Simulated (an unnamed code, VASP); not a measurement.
## One calculation of AlP, two programs

```xyz
2
Lattice="0.0000 2.7255 2.7255 2.7255 0.0000 2.7255 2.7255 2.7255 0.0000" Properties=species:S:1:pos:R:3 pbc="T T T"
P     4.0882    4.0882    4.0882
Al    0.0000    0.0000    0.0000
```

Alike in both runs: task single point; functional PBE; k mesh 8 × 8 × 8; occupations gaussian, width 0.02 eV; no spin polarisation.

|  | VASP | unnamed code |
| --- | --- | --- |
| version | VASP 6.6.1 | unnamed code |
| potentials or method | VASP PAW PBE potentials, release 64 (P, Al), cutoff 500 eV | all-electron LAPW, scalar-relativistic |

VASP gave:

| Item | Value |
| --- | --- |
| gap on the k mesh at the Fermi level (eV) | 1.57 |
| least direct gap on the mesh (eV) | 3.35 |
| pressure (GPa) | 2.6 |

Task: Estimate the unnamed code's values.

Result: gap on the k mesh at the Fermi level (eV): 1.57; least direct gap on the mesh (eV): 3.34; pressure (GPa): 2.7.

The unnamed code ran all-electron here, and VASP with PAW potentials.

Cost of the runs:

- unnamed code: 4.1 s of wall time on 1 thread of an Arm Neoverse V2, started by `dft run input.yaml --threads 1 --pin off --max-ram 3072MiB --backend cpu --events-out ev --progress --plain --runs-dir out`.

Each run was timed once on a shared host, so it is rough. A run may also have computed things that aren't shown. The unnamed code was a development build.
